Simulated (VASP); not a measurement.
Al3Bi2O: single point with PBE

The system is Al3Bi2O.

```
Al Bi O
1.0
    10.27988    0.00000    0.00000
     0.00000    1.62253    4.29568
     0.00000   -1.62253    4.29568
Al Bi O
3 2 1
Direct
  0.65331 0.81117 0.81117
  0.34669 0.81117 0.81117
  0.50000 0.05054 0.05054
  0.81804 0.10921 0.10921
  0.18196 0.10921 0.10921
  0.50000 0.66357 0.66357
```

```json
{
  "Program": "VASP 6.6.1",
  "Task": "single point",
  "Functional": "PBE",
  "Potentials or basis": "VASP PAW PBE potentials, release 64 (Al, Bi_d, O)",
  "Cutoff": "520 eV",
  "k mesh": "4 × 8 × 8",
  "Occupations": "gaussian, width 0.1 eV",
  "Spin": "no spin polarisation"
}
```

```json
{
  "Pressure": "-0.1 GPa",
  "Largest force": "0.003 eV/Å",
  "Band gap on the k mesh": "zero (an odd number of electrons rules out a gap without spin polarisation)"
}
```

Forces on the atoms (eV/Å):
```
Al  -0.001  0.000 -0.002
Al   0.001  0.000 -0.002
Al   0.000  0.000 -0.001
Bi   0.003  0.000  0.002
Bi  -0.003  0.000  0.002
O    0.000  0.000  0.001
```

Levels at points of the mesh, in eV from the Fermi level:
```
           k point  band 21  band 22  band 23  band 24  band 25  band 26
(0.00, 0.00, 0.00)    -1.38     0.21     0.48     1.81     2.33     3.79
(0.50, 0.00, 0.00)    -0.87    -0.64     0.34     1.80     2.71     3.72
(0.00, 0.50, 0.00)    -2.27    -1.82    -0.48    -0.05     0.79     0.85
(0.50, 0.50, 0.00)    -1.99    -1.83    -0.25     0.42     1.02     1.37
(0.00, 0.50, 0.50)    -1.97    -0.40     0.09     1.96     3.39     3.52
(0.50, 0.50, 0.50)    -1.88    -1.26     1.40     2.80     3.32     3.41
```

It took 3.5 min on 1 thread of Intel(R) Xeon(R) 6975P-C (Granite Rapids) (shared host), peak memory 0.46 GiB.

Caveat: spin-orbit coupling is left out, which moves the levels of the heavy elements.
